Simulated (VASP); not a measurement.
# Te2W in VASP: single point with PBEsol+D3(BJ)

Aim: the single point of Te2W with PBEsol+D3(BJ).

Everything below comes from runs of VASP 6.6.1. Logs are shortened: lines on timing, memory, paths and dates and some standing lists are left out, and cuts for length are marked.

## 1. The cell of the first run

The cell holds a slab with vacuum, 3 atoms: a = 3.480 Å, b = 3.480 Å, c = 24.300 Å, α = 90.00°, β = 90.00°, γ = 120.00°.

## 2. Single point, PBEsol+D3(BJ)

File INCAR:

```
SYSTEM = Te2W
PREC = Accurate
ENCUT = 400
EDIFF = 1E-6
ISMEAR = 0
SIGMA = 0.04
LREAL = .FALSE.
LASPH = .TRUE.
NELM = 120
ALGO = Normal
ISIF = 2
LWAVE = .FALSE.
LCHARG = .FALSE.
LDIPOL = .TRUE.
IDIPOL = 3
DIPOL = 0.5 0.5 0.395
GGA = PS
IVDW = 12
NBANDS = 20
GGA_COMPAT = .FALSE.
NELMDL = -8
```

File KPOINTS:

```
Automatic mesh
0
G
  12 12 1
  0 0 0
```

File POSCAR:

```
Te2W
1.0
    3.4798004425      0.0000000000      0.0000000000
   -1.7399002213      3.0135955833      0.0000000000
    0.0000000000      0.0000000000     24.3000000000
Te W
2 1
Direct
    0.6666666667      0.3333333333      0.3202662330
    0.6666666667      0.3333333333      0.4691799071
    0.3333333333      0.6666666667      0.3946984153
```

Potentials or basis: VASP PAW PBE potentials, release 64 (Te, W_sv).

Run with:

```sh
$ cat potpaw_PBE.64/Te/POTCAR potpaw_PBE.64/W_sv/POTCAR > POTCAR
$ mpirun -np 1 vasp_std > vasp.out
```

OUTCAR:

```text
SYSTEM = Te2W
   PREC = Accurate
   ENCUT = 400
   EDIFF = 1E-6
   ISMEAR = 0
   LREAL = .FALSE.
   LASPH = .TRUE.
   NELM = 120
   ISIF = 2
   GGA = PS
   IVDW = 12
   NELMDL = -8
 IVDW          = 12

 ion  position               nearest neighbor table
   1  0.667  0.333  0.320-   3 2.70   3 2.70   3 2.70   2 3.62
   2  0.667  0.333  0.469-   3 2.70   3 2.70   3 2.70   1 3.62
   3  0.333  0.667  0.395-   1 2.70   1 2.70   1 2.70   2 2.70   2 2.70   2 2.70

  LATTYP: Found a hexagonal cell.
 ALAT       =     3.4798004425
 C/A-ratio  =     6.9831590637

  Lattice vectors:

 A1 = (   3.4798004425,   0.0000000000,   0.0000000000)
 A2 = (  -1.7399002213,   3.0135955833,   0.0000000000)
 A3 = (   0.0000000000,   0.0000000000,  24.3000000000)

Analysis of symmetry for initial positions (statically):
=====================================================================
 Subroutine PRICEL returns:
 Original cell was already a primitive cell.

 Routine SETGRP: Setting up the symmetry group for a
 hexagonal supercell.

 Subroutine GETGRP returns: Found  6 space group operations
 (whereof  6 operations were pure point group operations)
 out of a pool of 24 trial point group operations.

The static configuration has the point symmetry C_3v.

Analysis of symmetry for dynamics (positions and initial velocities):
=====================================================================
 Subroutine PRICEL returns:
 Original cell was already a primitive cell.

 Routine SETGRP: Setting up the symmetry group for a
 hexagonal supercell.

 Subroutine GETGRP returns: Found  6 space group operations
 (whereof  6 operations were pure point group operations)
 out of a pool of 24 trial point group operations.

The dynamic configuration has the point symmetry C_3v.

 Subroutine INISYM returns: Found  6 space group operations
 (whereof  6 operations are pure point group operations),
 and found     1 'primitive' translations

----------------------------------------------------------------------------------------

                                     Primitive cell

  volume of cell :     254.8271

  direct lattice vectors                    reciprocal lattice vectors
     3.479800443  0.000000000  0.000000000     0.287372801  0.165914764  0.000000000
    -1.739900221  3.013595583  0.000000000     0.000000000  0.331829528  0.000000000
     0.000000000  0.000000000 24.300000000     0.000000000  0.000000000  0.041152263

[... 84 lines left out ...]
   NFREE  =      0    steps in history (QN), initial steepest desc. (CG)
   ISIF   =      2    stress and relaxation
   ISYM   =      2    0-nonsym 1-usesym 2-fastsym
   POTIM  = 0.5000    time-step for ionic-motion
   TEBEG  =    0.0;   TEEND  =   0.0 temperature during run
   PSTRESS=    0.0 pullay stress
   NELECT =      26.0000    total number of electrons
   NUPDOWN=      -1.0000    fix difference up-down
   EMIN   =  10.00;   EMAX   =-10.00  energy-range for DOS
   EFERMI =   0.00;   METHOD = LEGACY
   ISMEAR =     0;   SIGMA  =   0.04  broadening in eV -4-tet -1-fermi 0-gaus
   EFERMI_NEDOS =   21; number of points for ismear=-14 and -15
   IALGO  =     38    algorithm
   IMIX   =      4    mixing-type and parameters
     AMIX     =   0.40;   BMIX     =  1.00
     AMIX_MAG =   1.60;   BMIX_MAG =  1.00
  volume/ion in A,a.u.               =      84.94       573.22
  Fermi-wavevector in a.u.,A,eV,Ry     =   0.764981  1.445605  7.962078  0.585196
  Thomas-Fermi vector in A             =   1.865002
   LORBIT       =      0    0 simple, 1 ext, 2 COOP (PROOUT), +10 PAW based schemes
   GGA     = PS    functional components
   LHFCALC =     F    Hartree Fock is set to
   AEXX    =    0.0000 exact exchange contribution
   IVDW    =    12    specifies the selected vdW correction
   LEPSILON=     F    determine dielectric tensor
   LRPA    =     F    only Hartree local field effects (RPA)
 non-spin polarized calculation
 Gauss-broadening in eV      SIGMA  =   0.04
  energy-cutoff  :      400.00
  volume of cell :      254.83
 maximum number of plane-waves:      4663
 NGX is ok and might be reduce to    24
   NGX = 11   NGY = 11   NGZ = 79

 dipolmoment           0.000000      0.000000      0.000047 electrons x Angstroem

 number of electron      25.9999996 magnetization

 dipolmoment           0.000000      0.000000     -0.000090 electrons x Angstroem

 Free energy of the ion-electron system (eV)
  ---------------------------------------------------
  ext. energy  EPLUGINS =         0.00000000
  ---------------------------------------------------
  free energy    TOTEN  =       -21.03284321 eV

  energy without entropy =      -21.03284321  energy(sigma->0) =      -21.03284321

 E-fermi :  -0.8057     XC(G=0):  -3.5392

 val. band max:       -1.0693456512   @ k =   0.3333   0.3333   0.0000
 cond. band min:       0.1698591011   @ k =   0.3333   0.3333   0.0000
 fundamental gap:      1.2392047523
 Fermi energy:        -0.8057012610

 k-point     1 :       0.0000    0.0000    0.0000
  band No.  band energies     occupation
      1     -74.8709      2.00000
      2     -39.1283      2.00000
      3     -39.0388      2.00000
      4     -39.0388      2.00000
      5     -14.3602      2.00000
      6     -13.1378      2.00000
[... 426 lines left out ...]
     19       4.0210      0.00000
     20       6.0526      0.00000

------------------------ aborting loop because EDIFF is reached ----------------------------------------

 vacuum level on the upper side and lower side of the slab       (xc-potential included)        -0.007        -0.005

 Edisp (eV)   -1.06552

 E8    (eV) :    -0.7672

  FORCE on cell =-STRESS in cart. coord.  units (eV):
  Direction    XX          YY          ZZ          XY          YZ          ZX
  --------------------------------------------------------------------------------------
  -------------------------------------------------------------------------------------
  Total      -0.53506    -0.53506     0.24921     0.00000     0.00000    -0.00000
  in kB      -3.36407    -3.36407     1.56688     0.00000     0.00000    -0.00000
  external pressure =       -1.72 kB  Pullay stress =        0.00 kB

 VOLUME and BASIS-vectors are now :
 -----------------------------------------------------------------------------
  energy-cutoff  :      400.00
  volume of cell :      254.83
      direct lattice vectors                 reciprocal lattice vectors
     3.479800443  0.000000000  0.000000000     0.287372801  0.165914764  0.000000000
    -1.739900221  3.013595583  0.000000000     0.000000000  0.331829528  0.000000000
     0.000000000  0.000000000 24.300000000     0.000000000  0.000000000  0.041152263

 POSITION                                       TOTAL-FORCE (eV/Angst)
 -----------------------------------------------------------------------------------
      1.73990      1.00453      7.78247        -0.000000     -0.000000     -0.082957
      1.73990      1.00453     11.40107         0.000000      0.000000      0.068002
     -0.00000      2.00906      9.59117        -0.000000      0.000000      0.014955
 -----------------------------------------------------------------------------------
    total drift:                                0.000000     -0.000000     -0.000093

  FREE ENERGIE OF THE ION-ELECTRON SYSTEM (eV)
  ---------------------------------------------------
  free  energy   TOTEN  =       -22.0983598406 eV

  energy  without entropy=      -22.0983598406  energy(sigma->0) =      -22.09835984

 vacuum level on the upper side and lower side of the slab         3.680         3.682
```

stdout:

```text
POSCAR found type information on POSCAR TeW
 POSCAR found :  2 types and       3 ions
 scaLAPACK will be used
 -----------------------------------------------------------------------------
|                                                                             |
|                                                                             |
|     You enforced a specific xc type in the INCAR file but a different       |
|     I HOPE YOU KNOW WHAT YOU ARE DOING!                                     |
|                                                                             |
 -----------------------------------------------------------------------------

 LDA part: xc-table for (Slater+PW92), standard interpolation
 POSCAR, INCAR and KPOINTS ok, starting setup
 FFT: planning ... GRIDC
 FFT: planning ... GRID_SOFT
 FFT: planning ... GRID
 WAVECAR not read
 entering main loop
```

Run time: 64 s. Hardware: 1 thread of Intel Xeon 8481C, shared host; peak memory 0.31 GiB.

What came out:

```yaml
Free_energy: -22.0984 eV
Largest_force: 0.083 eV/Å
Band_gap_on_the_k_mesh: 1.24 eV
Dispersion_energy_per_atom: -0.355 eV
```

Forces in eV/Å, atoms in the order of the input:
```
Te   0.000  0.000 -0.083
Te   0.000  0.000  0.068
W    0.000  0.000  0.015
```

Caveat: the PAW data sets were made with another functional, which shifts forces and pressure a little; spin-orbit coupling is left out, which moves the levels of the heavy elements.
